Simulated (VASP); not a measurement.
Al2Pt, 3 atoms in the cell. The structure is trigonal, space group R-3m (No. 166). The conventional cell has a = 4.183 Å, b = 4.183 Å, c = 10.370 Å, α = 90.00°, β = 90.00°, γ = 120.00°. Within 3.4 Å of Al (site symmetry 3m) lie 4 Pt at 2.57 to 2.58 Å and 6 Al at 2.95 to 2.99 Å. Within 3.4 Å of Pt (site symmetry -3m) lie 8 Al at 2.57 to 2.58 Å. The cell was generated, and may not be a known phase.

| Property | Result |
| --- | --- |
| Program | VASP 6.6.1 |
| Task | single point |
| Functional | PBE |
| Potentials or basis | VASP PAW PBE potentials, release 64 (Al, Pt) |
| Cutoff | 500 eV |
| k mesh | 7 × 7 × 7 |
| Occupations | gaussian, width 0.2 eV |
| Spin | no spin polarisation |
| Dipole correction | no |
| Further INCAR settings | ALGO = Normal; EDIFF = 1e-06; NBANDS = 15 |

Potentials or basis: VASP PAW PBE potentials, release 64 (Al, Pt).

Launch:

```sh
$ cat potpaw_PBE.64/Al/POTCAR potpaw_PBE.64/Pt/POTCAR > POTCAR
$ mpirun -np 1 vasp_std > vasp.out
```

Hardware: 1 thread of AMD EPYC 9R45 96-Core Processor (Zen 5) (shared host).

How long does it take, and how much memory?

Run time: 13 s on 1 thread of AMD EPYC 9R45 96-Core Processor (Zen 5), with other jobs on the host, peak memory 0.16 GiB. Counts: scf iterations 13, k points 44.
